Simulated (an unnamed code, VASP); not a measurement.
CsRu: VASP beside the unnamed code

```
Cs Ru
1.0
     0.00000    4.02830    4.02830
     4.02830    0.00000    4.02830
     4.02830    4.02830    0.00000
Cs Ru
2 2
Direct
  0.00000 0.00000 0.00000
  0.25000 0.25000 0.25000
  0.75000 0.75000 0.75000
  0.50000 0.50000 0.50000
```

Alike in both runs: task relaxation of cell and atoms; functional PBE; k mesh 4 × 4 × 4; occupations gaussian, width 0.1 eV; no spin polarisation.

|  | VASP | unnamed code |
| --- | --- | --- |
| version | VASP 6.6.1 | unnamed code |
| potentials or method | VASP PAW PBE potentials, release 64 (Cs_sv, Ru_sv), cutoff 600 eV | scalar-relativistic, plane waves, PAW |
| valence electrons in the cell | 50 | 50 |

VASP gave:

```
gap on the k mesh at the Fermi level, each at its own relaxed structure (eV) : none
relaxed volume (Å³/atom)                                                     : 27.20
relaxed cell length with the largest relative difference (Å)                 : 5.358
```

Question: Estimate the unnamed code's values.

Answer: gap on the k mesh at the Fermi level, each at its own relaxed structure (eV): none; relaxed volume (Å³/atom): 26.68; relaxed cell length with the largest relative difference (Å): 5.324.

A gap of «none» marks a metal or a gap that the smearing closes.

Spin-orbit coupling is off throughout. Noted on VASP's run: the volume moved by over 15 %.

How long it took:

- unnamed code: 10 s of wall time on 1 thread of an Intel Xeon Platinum 8488C (Sapphire Rapids), started by `dft run input.yaml --threads 1 --pin off --max-ram 2048MiB --backend cpu --events-out ev --progress --plain --runs-dir out`.

Each run was timed once on a shared host, so it is rough. The unnamed code's time covers its whole relaxation, of 6 steps. The unnamed code was a development build.
